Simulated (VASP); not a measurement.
Input of a VASP 6.6.1 run:

The input POSCAR:

```
ZrSi2
1.0
   -1.6438588907      1.6438588907      4.5852081499
    1.6438588907     -1.6438588907      4.5852081499
    1.6438588907      1.6438588907     -4.5852081499
Zr Si
1 2
Direct
    0.0000000000      0.0000000000      0.0000000000
    0.3100427431      0.3100427431      0.0000000000
    0.6899572569      0.6899572569      0.0000000000
```

The input INCAR.step1:

```
PREC = Accurate ; ENCUT = 520
ISMEAR = 0 ; SIGMA = 0.05
LREAL = False ; LASPH = True
NELM = 100 ; NBANDS = 17
GGA = PE ; ALGO = Normal
EDIFF = 1E-4 ; LWAVE = True
LCHARG = False
```

Contents of INCAR.step2:

```
PREC = Accurate ; ENCUT = 520
EDIFF = 1E-6 ; ISMEAR = 0
SIGMA = 0.05 ; LREAL = False
LASPH = True ; NELM = 100
ALGO = Normal ; ISIF = 2
LWAVE = False ; LCHARG = False
METAGGA = R2SCAN ; LMIXTAU = True
NBANDS = 17 ; ISTART = 1
```

The input KPOINTS:

```
Automatic mesh
0
Gamma
  14 14 14
```

Potentials or basis: VASP PAW PBE potentials, release 64 (Zr_sv, Si).

The run is started by

```bash
$ cat potpaw_PBE.64/Zr_sv/POTCAR potpaw_PBE.64/Si/POTCAR > POTCAR
$ cp INCAR.step1 INCAR
$ mpirun -np 1 vasp_std > vasp.out
$ cp INCAR.step2 INCAR
$ mpirun -np 1 vasp_std > vasp.out
```

Task: What does it give for the pressure?

Result: -1.0 GPa.

Task: Predict the band gap on the k mesh.

Result: Zero (bands 10 and 11 overlap by 1.71 eV).

Task: Predict the largest force.

Result: 0.084 eV/Å.

Forces in eV/Å, atoms in the order of the input:
```
Zr   0.000  0.000  0.000
Si   0.000  0.000 -0.084
Si   0.000  0.000  0.084
```

Caveat: the PAW data sets were made with another functional, which shifts forces and pressure a little.

Time and hardware: the r2SCAN single point behind this (3 atoms in its input) needed 21 min of wall time on one MPI rank of AMD EPYC 9R14 (Zen 4). The host was shared, so the time is rough.
